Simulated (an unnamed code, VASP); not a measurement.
# One calculation of GaN, two programs

Contents of INCAR:

```
SYSTEM = GaN
PREC     = Accurate       ! precision mode
ENCUT    = 520            ! plane-wave cutoff, eV
EDIFF    = 1E-6           ! SCF threshold, eV
ISMEAR   = 0              ! smearing method
SIGMA    = 0.05           ! smearing width, eV
LREAL    = .False.        ! projectors in reciprocal space
LASPH    = .True.         ! aspherical terms in the spheres
NELM     = 60             ! most SCF steps
ALGO     = Normal         ! electronic algorithm
ISIF     = 2              ! what is computed and relaxed
LWAVE    = .False.        ! write WAVECAR
LCHARG   = .False.        ! write CHGCAR
GGA      = CA             ! functional
NBANDS   = 46             ! bands
```

File KPOINTS:

```
Automatic mesh
0
Gamma
  6 6 6
  0 0 0
```

The input POSCAR:

```
GaN
1.0
    4.5070012150      0.0000000000      0.0000000000
    0.0000000000     -4.5070012150      0.0000000000
    0.0000000000      0.0000000000     -4.5070012150
Ga N
4 4
Direct
    0.0000000000      0.5000000000      0.3934990303
    0.5000000000      0.0000000000      0.5000000000
    0.5000000000      0.5000000000      0.0000000000
    0.0000000000      0.0000000000      0.0000000000
    0.7500000000      0.7500000000      0.7500000000
    0.2500000000      0.2500000000      0.7500000000
    0.2500000000      0.7500000000      0.2500000000
    0.7500000000      0.2500000000      0.2500000000
```

Input for the unnamed code:

```yaml
crystal:
  lattice:
    - [4.507001215, 0.0, 0.0]
    - [0.0, -4.507001215, 0.0]
    - [0.0, 0.0, -4.507001215]
  atoms:
    - { symbol: Ga, position: [0.0, 0.5, 0.3934990303] }
    - { symbol: Ga, position: [0.5, 0.0, 0.5] }
    - { symbol: Ga, position: [0.5, 0.5, 0.0] }
    - { symbol: Ga, position: [0.0, 0.0, 0.0] }
    - { symbol: "N", position: [0.75, 0.75, 0.75] }
    - { symbol: "N", position: [0.25, 0.25, 0.75] }
    - { symbol: "N", position: [0.25, 0.75, 0.25] }
    - { symbol: "N", position: [0.75, 0.25, 0.25] }
basis:
  ecutwfc: 420
kpoints:
  mp_grid: { grid: [6, 6, 6] }
hamiltonian:
  xc: lda
scf:
  occupations: { method: gaussian, width: 0.05 }
output:
  forces: true
  stress: true
  eigenvalues: true
  write_density: true
  write_potential: true
  elf: true
  volumetric_format: npy
```

Alike in both runs: task single point; functional LDA; k mesh 6 × 6 × 6; occupations gaussian, width 0.05 eV; no spin polarisation.

|  | VASP | unnamed code |
| --- | --- | --- |
| version | VASP 6.6.1 | unnamed code |
| potentials or method | VASP PAW LDA potentials, release 64 (Ga_d, N), cutoff 520 eV | scalar-relativistic, plane waves, PAW |
| valence electrons in the cell | 72 | 72 |

The unnamed code gave:

```
gap on the k mesh at the Fermi level (eV)                     : 1.11
least direct gap on the mesh (eV)                             : 1.11
pressure (GPa)                                                : -0.2
traceless stress, the component that is largest in VASP (GPa) : -7.30
rms of the force components (eV/Å)                            : 1.822
```

What did VASP give for the same quantities?

gap on the k mesh at the Fermi level (eV): 1.10; least direct gap on the mesh (eV): 1.10; pressure (GPa): 0.9; traceless stress, the component that is largest in VASP (GPa): -7.62; rms of the force components (eV/Å): 1.855.

LDA's correlation is that of Perdew and Zunger in VASP and of Perdew and Wang (1992) in the unnamed code. Atom by atom the forces differ by 0.035 eV/Å (rms over components).

How long it took:

|  | unnamed code | VASP |
| --- | --- | --- |
| wall time | 3.7 s | not given |
| run on | 2 threads | 1 core |
| processor | AMD EPYC 9R45 (Zen 5) | Intel Xeon Platinum 8375C (Ice Lake) |
| launch command | `dft run input.yaml --threads 2 --pin off --max-ram 5120MiB --backend cpu --events-out ev --progress --plain --runs-dir out` | `mpirun -np 1 vasp_std > vasp.out` |

Each run was timed once on a shared host, so it is rough. A time includes anything else that the run computed. The unnamed code was a development build.
